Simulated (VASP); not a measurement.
# ScTa (P4/mmm) in VASP: a series of runs

ScTa is run at these levels: PBE; tasks: single point.

All numbers are computed with VASP 6.6.1; they aren't measurements. Logs are shortened: lines on timing, memory, paths and dates and some standing lists are left out, and cuts for length are marked.

## (1) The cell of the first run

Symmetry: P4/mmm, No. 123, tetragonal system. The conventional cell has a = 3.674 Å, b = 3.674 Å, c = 3.010 Å, α = 90.00°, β = 90.00°, γ = 90.00°. Sc (site symmetry 4/mmm) has 8 Ta at 3.00 Å and 6 Sc at 3.01 to 3.67 Å within 4.0 Å. Within 4.0 Å of Ta (site symmetry 4/mmm) lie 8 Sc at 3.00 Å and 6 Ta at 3.01 to 3.67 Å.

## (2) Single point, PBE

File INCAR:

```
SYSTEM = ScTa
PREC = Accurate
ENCUT = 500
EDIFF = 1E-6
ISMEAR = 0
SIGMA = 0.1
LREAL = .False.
LASPH = .True.
NELM = 120
ALGO = Normal
ISIF = 2
LWAVE = .False.
LCHARG = .True.
GGA = PE
LELF = .True.
LVHAR = .True.
NBANDS = 18
GGA_COMPAT = .False.
```

File KPOINTS:

```
Automatic mesh
0
Gamma
  16 16 20
  0 0 0
```

File POSCAR:

```
ScTa
1.0
    3.6735395668      0.0000000000      0.0000000000
    0.0000000000      3.6735395668      0.0000000000
    0.0000000000      0.0000000000      3.0100633600
Sc Ta
1 1
Direct
    0.5000000000      0.5000000000      0.5000000000
    0.0000000000      0.0000000000      0.0000000000
```

Potentials or basis: VASP PAW PBE potentials, release 64 (Sc_sv, Ta_pv).

Run with:

```bash
$ cat potpaw_PBE.64/Sc_sv/POTCAR potpaw_PBE.64/Ta_pv/POTCAR > POTCAR
$ mpirun -np 1 vasp_std > vasp.out
```

OUTCAR:

```text
SYSTEM = ScTa
   PREC = Accurate
   ENCUT = 500
   EDIFF = 1E-6
   ISMEAR = 0
   LREAL = .False.
   LASPH = .True.
   NELM = 120
   ISIF = 2
   GGA = PE

 ion  position               nearest neighbor table
   1  0.500  0.500  0.500-   2 3.00   2 3.00   2 3.00   2 3.00   2 3.00   2 3.00   2 3.00   2 3.00

   2  0.000  0.000  0.000-   1 3.00   1 3.00   1 3.00   1 3.00   1 3.00   1 3.00   1 3.00   1 3.00

  LATTYP: Found a simple tetragonal cell.
 ALAT       =     3.6735395668
 C/A-ratio  =     0.8193904830

  Lattice vectors:

 A1 = (   3.6735395668,   0.0000000000,   0.0000000000)
 A2 = (   0.0000000000,   3.6735395668,   0.0000000000)
 A3 = (   0.0000000000,   0.0000000000,   3.0100633600)

Analysis of symmetry for initial positions (statically):
=====================================================================
 Subroutine PRICEL returns:
 Original cell was already a primitive cell.

 Routine SETGRP: Setting up the symmetry group for a
 simple tetragonal supercell.

 Subroutine GETGRP returns: Found 16 space group operations
 (whereof 16 operations were pure point group operations)
 out of a pool of 16 trial point group operations.

The static configuration has the point symmetry D_4h.

Analysis of symmetry for dynamics (positions and initial velocities):
=====================================================================
 Subroutine PRICEL returns:
 Original cell was already a primitive cell.

 Routine SETGRP: Setting up the symmetry group for a
 simple tetragonal supercell.

 Subroutine GETGRP returns: Found 16 space group operations
 (whereof 16 operations were pure point group operations)
 out of a pool of 16 trial point group operations.

The dynamic configuration has the point symmetry D_4h.

 Subroutine INISYM returns: Found 16 space group operations
 (whereof 16 operations are pure point group operations),
 and found     1 'primitive' translations

----------------------------------------------------------------------------------------

                                     Primitive cell

  volume of cell :      40.6205

  direct lattice vectors                    reciprocal lattice vectors
     3.673539567  0.000000000  0.000000000     0.272217022  0.000000000  0.000000000
     0.000000000  3.673539567  0.000000000     0.000000000  0.272217022  0.000000000
     0.000000000  0.000000000  3.010063360     0.000000000  0.000000000  0.332218920

  length of vectors
     3.673539567  3.673539567  3.010063360     0.272217022  0.272217022  0.332218920

  position of ions in fractional coordinates (direct lattice)
     0.500000000  0.500000000  0.500000000
     0.000000000  0.000000000  0.000000000

  ion indices of the primitive-cell ions
   primitive index   ion index
                 1           1
                 2           2

----------------------------------------------------------------------------------------

 KPOINTS: Automatic mesh

Automatic generation of k-mesh.
 Grid dimensions read from file:
 generate k-points for:   16   16   20

 Generating k-lattice:

  Cartesian coordinates                     Fractional coordinates (reciprocal lattice)
     0.017013564  0.000000000  0.000000000     0.062500000  0.000000000  0.000000000
     0.000000000  0.017013564  0.000000000     0.000000000  0.062500000  0.000000000
     0.000000000  0.000000000  0.016610946     0.000000000  0.000000000  0.050000000

  Length of vectors
     0.017013564  0.017013564  0.016610946

  Shift w.r.t. Gamma in fractional coordinates (k-lattice)
     0.000000000  0.000000000  0.000000000

 Subroutine IBZKPT returns following result:
 ===========================================

 Found    495 irreducible k-points:

 Following reciprocal coordinates:
            Coordinates               Weight
  0.000000  0.000000  0.000000      1.000000
  0.062500  0.000000  0.000000      4.000000
  0.125000  0.000000  0.000000      4.000000
  0.187500  0.000000  0.000000      4.000000
  0.250000  0.000000  0.000000      4.000000
  0.312500  0.000000  0.000000      4.000000
[... 16 lines left out ...]
  0.437500  0.125000  0.000000      8.000000
  0.500000  0.125000  0.000000      4.000000
 [... further k-points ...]
   k-points           NKPTS =    495   k-points in BZ     NKDIM =    495   number of bands    NBANDS=     18
   number of dos      NEDOS =    301   number of ions     NIONS =      2
   total plane-waves  NPLWV =  18816
   dimension x,y,z NGX =    28 NGY =   28 NGZ =   24
   dimension x,y,z NGXF=    56 NGYF=   56 NGZF=   48
   ions per type =               1   1
   NGX,Y,Z   is equivalent  to a cutoff of  12.67, 12.67, 13.26 a.u.
   NGXF,Y,Z  is equivalent  to a cutoff of  25.34, 25.34, 26.51 a.u.
 SYSTEM =  ScTa
   PREC   = accura    normal or accurate (medium, high low for compatibility)
   ISTART =      0    job   : 0-new  1-cont  2-samecut
   ICHARG =      2    charge: 1-file 2-atom 10-const
   ISPIN  =      1    spin polarized calculation?
   LNONCOLLINEAR =      F non collinear calculations
   LSORBIT =      F    spin-orbit coupling
   LASPH  =      T    aspherical Exc in radial PAW
   ENCUT  =  500.0 eV  36.75 Ry    6.06 a.u.   6.70  6.70  5.49*2*pi/ulx,y,z
   NELM   =    120;   NELMIN=  2; NELMDL= -5     # of ELM steps
   EDIFF  = 0.1E-05   stopping-criterion for ELM
   LREAL  =      F    real-space projection
   EDIFFG = 0.1E-04   stopping-criterion for IOM
   NSW    =      0    number of steps for IOM
   IBRION =     -1    ionic relax: 0-MD 1-quasi-New 2-CG
   NFREE  =      0    steps in history (QN), initial steepest desc. (CG)
   ISIF   =      2    stress and relaxation
   ISYM   =      2    0-nonsym 1-usesym 2-fastsym
   POTIM  = 0.5000    time-step for ionic-motion
   TEBEG  =    0.0;   TEEND  =   0.0 temperature during run
   PSTRESS=    0.0 pullay stress
   NELECT =      22.0000    total number of electrons
   NUPDOWN=      -1.0000    fix difference up-down
   EMIN   =  10.00;   EMAX   =-10.00  energy-range for DOS
   EFERMI =   0.00;   METHOD = LEGACY
   ISMEAR =     0;   SIGMA  =   0.10  broadening in eV -4-tet -1-fermi 0-gaus
   EFERMI_NEDOS =   21; number of points for ismear=-14 and -15
   IALGO  =     38    algorithm
   IMIX   =      4    mixing-type and parameters
     AMIX     =   0.40;   BMIX     =  1.00
     AMIX_MAG =   1.60;   BMIX_MAG =  1.00
  volume/ion in A,a.u.               =      20.31       137.06
  Fermi-wavevector in a.u.,A,eV,Ry     =   1.334445  2.521736 24.228488  1.780744
  Thomas-Fermi vector in A             =   2.463226
   LORBIT       =      0    0 simple, 1 ext, 2 COOP (PROOUT), +10 PAW based schemes
   GGA     = PE    functional components
   LHFCALC =     F    Hartree Fock is set to
   AEXX    =    0.0000 exact exchange contribution
   IVDW    =     0    specifies the selected vdW correction
   LEPSILON=     F    determine dielectric tensor
   LRPA    =     F    only Hartree local field effects (RPA)
 non-spin polarized calculation
 Gauss-broadening in eV      SIGMA  =   0.10
  energy-cutoff  :      500.00
  volume of cell :       40.62
 maximum number of plane-waves:      1052
 NGX is ok and might be reduce to    28

 number of electron      21.9999999 magnetization

 Free energy of the ion-electron system (eV)
  ---------------------------------------------------
  ext. energy  EPLUGINS =         0.00000000
  ---------------------------------------------------
  free energy    TOTEN  =       -17.26092706 eV

  energy without entropy =      -17.24500748  energy(sigma->0) =      -17.25296727

 E-fermi :   4.7526     XC(G=0): -11.3494

 val. band max:        4.7509833592   @ k =   0.1875   0.0625   0.2500
 cond. band min:       4.7530979827   @ k =   0.3750   0.0625   0.3000
 fundamental gap:      0.0021146235
 Fermi energy:         4.7526181490

 k-point     1 :       0.0000    0.0000    0.0000
  band No.  band energies     occupation
      1     -43.8495      2.00000
      2     -29.3763      2.00000
      3     -29.3763      2.00000
      4     -29.1327      2.00000
      5     -22.4639      2.00000
      6     -22.4639      2.00000
[... 10 lines left out ...]
     17      10.0571      0.00000
     18      10.4585      0.00000

 k-point     2 :       0.0625    0.0000    0.0000
  band No.  band energies     occupation
      1     -43.8493      2.00000
      2     -29.3783      2.00000
      3     -29.3758      2.00000
      4     -29.1324      2.00000
      5     -22.4679      2.00000
      6     -22.4645      2.00000
[... 10 lines left out ...]
     17       9.9816      0.00000
     18      10.0732      0.00000

 k-point     3 :       0.1250    0.0000    0.0000
  band No.  band energies     occupation
      1     -43.8489      2.00000
      2     -29.3841      2.00000
      3     -29.3745      2.00000
      4     -29.1317      2.00000
      5     -22.4792      2.00000
      6     -22.4661      2.00000
[... 10 lines left out ...]
     17       9.7171      0.00000
     18       9.9251      0.00000

 k-point     4 :       0.1875    0.0000    0.0000
  band No.  band energies     occupation
      1     -43.8483      2.00000
      2     -29.3927      2.00000
      3     -29.3724      2.00000
      4     -29.1307      2.00000
      5     -22.4960      2.00000
      6     -22.4686      2.00000
[... 375 lines left out ...]
      4     -29.1266      2.00000
      5     -22.5471      2.00000
      6     -22.4832      2.00000
[... 10 lines left out ...]
     17       8.4728      0.00000
     18       8.8437      0.00000

 k-point    23 :       0.4375    0.1250    0.0000
  band No.  band energies     occupation
      1     -43.8451      2.00000
      2     -29.4291      2.00000
      3     -29.3757      2.00000
      4     -29.1259      2.00000
      5     -22.5565      2.00000
      6     -22.4845      2.00000
[... 10 lines left out ...]
     17       8.7124      0.00000
     18       8.7181      0.00000

 k-point    24 :       0.5000    0.1250    0.0000
  band No.  band energies     occupation
      1     -43.8449      2.00000
      2     -29.4312      2.00000
      3     -29.3755      2.00000
      4     -29.1257      2.00000
      5     -22.5598      2.00000
      6     -22.4850      2.00000
[... 10 lines left out ...]
     17       8.6736      0.00000
     18       8.9552      0.00000

 [... further k-points ...]

------------------------ aborting loop because EDIFF is reached ----------------------------------------

  FORCE on cell =-STRESS in cart. coord.  units (eV):
  Direction    XX          YY          ZZ          XY          YZ          ZX
  --------------------------------------------------------------------------------------
  -------------------------------------------------------------------------------------
  Total        0.0238461      0.0238461      0.0168185      0.0000000     -0.0000000      0.0000000
  in kB        0.9405537      0.9405537      0.6633638      0.0000000     -0.0000000      0.0000000
  external PRESSURE =       0.8481571 kB  Pullay stress =       0.0000000 kB

 VOLUME and BASIS-vectors are now :
 -----------------------------------------------------------------------------
  energy-cutoff  :      500.00
  volume of cell :       40.62
      direct lattice vectors                 reciprocal lattice vectors
     3.673539567  0.000000000  0.000000000     0.272217022  0.000000000  0.000000000
     0.000000000  3.673539567  0.000000000     0.000000000  0.272217022  0.000000000
     0.000000000  0.000000000  3.010063360     0.000000000  0.000000000  0.332218920

 POSITION                                       TOTAL-FORCE (eV/Angst)
 -----------------------------------------------------------------------------------
      1.83677      1.83677      1.50503         0.000000      0.000000      0.000000
      0.00000      0.00000      0.00000         0.000000      0.000000      0.000000
 -----------------------------------------------------------------------------------
    total drift:                                0.000000      0.000000      0.000000

  FREE ENERGIE OF THE ION-ELECTRON SYSTEM (eV)
  ---------------------------------------------------
  free  energy   TOTEN  =       -17.2609270631 eV

  energy  without entropy=      -17.2450074812  energy(sigma->0) =      -17.25296727
```

Run time: 6.7 min. Hardware: 1 thread of Intel Xeon 8481C, shared host; peak memory 0.44 GiB.

What came out:

- Free energy: -17.2609 eV
- Pressure: 0.1 GPa
- Band gap on the k mesh: zero (bands 11 and 12 overlap by 1.31 eV)

Caveat: spin-orbit coupling is left out, which moves the levels of the heavy elements.

## (3) Single point, PBE

This run uses another cell than the first one, of 20.26 Å³/atom.

File INCAR:

```
ALGO = Normal
EDIFF = 1E-6
ENCUT = 500
GGA = PE
GGA_COMPAT = False
ISIF = 2
ISMEAR = 0
LASPH = True
LCHARG = False
LREAL = False
LWAVE = False
NBANDS = 18
NELM = 120
PREC = Accurate
SIGMA = 0.1
```

File KPOINTS:

```
k-points
0
Gamma
  6 6 4
```

File POSCAR:

```
ScTa
1.0
    2.9169293612      0.0000000000      0.0000000000
    0.0000000000      2.9169293612      0.0000000000
    0.0000000000      0.0000000000      4.7611623320
Sc Ta
1 1
Direct
    0.0000000000      0.0000000000      0.5000000000
    0.5000000000      0.5000000000      0.0000000000
```

Potentials or basis: VASP PAW PBE potentials, release 64 (Sc_sv, Ta_pv).

Run with:

```bash
$ cat potpaw_PBE.64/Sc_sv/POTCAR potpaw_PBE.64/Ta_pv/POTCAR > POTCAR
$ mpirun -np 1 vasp_std > vasp.out
```

Wall time 15 s (1 thread of Intel Xeon 8481C, shared host); peak memory 0.17 GiB.

It converged, with:

```
Free energy            : -17.6249 eV
Pressure               : 0.1 GPa
Band gap on the k mesh : zero (bands 11 and 12 overlap by 1.06 eV)
```

Stress tensor (GPa, compression positive):
```
-0.03  0.00  0.00
 0.00 -0.03  0.00
 0.00  0.00  0.39
```

Levels at points of the mesh, in eV from the Fermi level:
```tsv
k point	band 7	band 8	band 9	band 10	band 11	band 12	band 13	band 14	band 15	band 16
(0.00, 0.00, 0.00)	-27.44	-6.66	-3.01	-2.02	0.64	1.31	1.89	1.89	2.44	4.24
(0.50, 0.00, 0.00)	-27.39	-2.91	-1.39	-1.37	-0.56	-0.16	0.73	2.29	2.74	3.75
(0.50, 0.50, 0.00)	-27.45	-3.21	-2.52	-1.87	-1.87	3.62	3.62	4.63	4.63	4.64
(0.00, 0.00, 0.50)	-27.44	-5.39	-3.63	-1.67	0.04	0.05	1.22	3.11	3.11	3.36
(0.50, 0.00, 0.50)	-27.39	-3.36	-2.91	-0.12	0.76	0.80	1.01	1.72	1.99	4.62
(0.50, 0.50, 0.50)	-27.45	-2.66	-1.31	-0.70	-0.70	0.44	0.44	1.83	2.79	5.43
```

Caveat: spin-orbit coupling is left out, which moves the levels of the heavy elements.

The gap in the log of VASP goes by the Fermi energy; the results here count the filled bands.